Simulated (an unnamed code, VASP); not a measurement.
Cs2BN2: VASP beside the unnamed code

```
Cs B N
1.0
     4.41244    0.00000    0.00000
     0.00000    4.41244    0.00000
     0.00000    0.00000    8.20929
Cs B N
2 1 2
Direct
  0.00000 0.00000 0.75340
  0.00000 0.00000 0.24660
  0.50000 0.50000 0.50000
  0.50000 0.50000 0.32167
  0.50000 0.50000 0.67833
```

Alike in both runs: task relaxation of cell and atoms; functional PBE; k mesh 4 × 4 × 2; occupations gaussian, width 0.1 eV; collinear spin.

|  | VASP | unnamed code |
| --- | --- | --- |
| version | VASP 6.6.1 | unnamed code |
| potentials or method | VASP PAW PBE potentials, release 64 (Cs_sv, B, N) | scalar-relativistic, plane waves, PAW |
| plane-wave cutoff (eV) | 600 | 420 |
| valence electrons in the cell | 31 | 31 |

```tsv
	VASP	unnamed code	unnamed code less VASP
gap on the k mesh at the Fermi level, each at its own relaxed structure (eV)	none	none	-
net moment per atom (μB)	0.20	0.20	0.000
size of the moment on the site where the two differ most (μB)	0.35	0.23	-0.117
relaxed volume (Å³/atom)	34.46	32.29	-2.171
relaxed length of the cell vector where the two differ most in proportion (Å)	9.268	8.730	-0.5383
```

Site moments also hang on the region over which each program counts them. A gap of «none» marks a metal or a gap that the smearing closes. One of these differences is far larger than is usual between the two programs; its cause wasn't traced.

The k mesh is coarse, so the values compare programs but aren't converged. Neither program's run includes spin-orbit coupling.

Run times:

- unnamed code: 63 s of wall time on 1 thread of an Arm Neoverse V1, started by `dft run input.yaml --threads 1 --pin off --max-ram 2048MiB --backend cpu --events-out ev --progress --plain --runs-dir out`.

Each time is that of a single run on a host shared with other jobs, which can slow it. The unnamed code's time covers its whole relaxation, of 8 steps. The unnamed code was a development build. These times show the scale of the cost.
